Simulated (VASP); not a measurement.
A run of VASP 6.6.1:

INCAR

```
PREC = Accurate ; ENCUT = 520
EDIFF = 1E-7 ; ISMEAR = -1
SIGMA = 0.15 ; LREAL = False
LASPH = True ; NELM = 60
ALGO = Normal ; ISIF = 2
LWAVE = False ; LCHARG = False
GGA = PE ; NBANDS = 12
```

KPOINTS

```
Automatic mesh
0
Gamma
  16 16 16
  0.5 0.5 0.5
```

Contents of POSCAR:

```
Zr
1.0
   -1.8242946289      1.8242946289      1.7159389367
    1.8242946289     -1.8242946289      1.7159389367
    1.8242946289      1.8242946289     -1.7159389367
Zr
1
Direct
    0.0000000000      0.0000000000      0.0000000000
```

Potentials or basis: VASP PAW PBE potentials, release 64 (Zr_sv).

Launch:

```console
$ cat potpaw_PBE.64/Zr_sv/POTCAR > POTCAR
$ mpirun -np 1 vasp_std > vasp.out
```

Hardware: 1 thread of Intel Xeon 8259CL, on a shared host.

Task: How long does it take, and how much memory?

Result: Wall time 78 s on 1 thread of Intel Xeon 8259CL, on a shared host, peak memory 0.21 GiB. Counts: scf iterations 13, k points 344.
